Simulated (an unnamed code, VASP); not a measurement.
## One calculation of ZrS, two programs

```
Zr S
1.0
     2.58308    2.58308    0.00000
    -2.58308    2.58308    0.00000
     0.00000    0.00000    5.21781
Zr S
2 2
Direct
  0.00000 0.00000 0.00000
  0.50000 0.50000 0.50000
  0.50000 0.50000 0.00000
  0.00000 0.00000 0.50000
```

Change from the starting cell: strain along c alone, the other axes held, atoms relaxed: +1.0 %.

Alike in both runs: task single point; functional PBEsol; k mesh 14 × 14 × 10; occupations gaussian, width 0.1 eV; no spin polarisation.

```csv
,VASP,unnamed code
version,VASP 6.6.1,unnamed code
potentials or method,"VASP PAW PBE potentials, release 64 (Zr_sv, S), cutoff 520 eV","scalar-relativistic, plane waves, PAW"
valence electrons in the cell,36,36
```

|  | VASP | unnamed code | unnamed code less VASP |
| --- | --- | --- | --- |
| gap on the k mesh at the Fermi level (eV) | none | none | - |
| pressure (GPa) | -1.2 | -1.4 | -0.21 |
| traceless stress, the component that is largest in VASP (GPa) | -2.06 | -2.05 | +0.013 |

VASP's potentials were made for PBE, not for PBEsol. A gap of «none» marks a metal or a gap that the smearing closes.

How long it took:

- unnamed code: 18 s of wall time on 1 thread of an Arm Neoverse V2, started by `dft run input.yaml --threads 1 --pin off --max-ram 2560MiB --backend cpu --events-out ev --progress --plain --runs-dir out`.

Each time is that of a single run on a shared host, so it is rough. A time includes anything else that the run computed. The unnamed code was a development build.
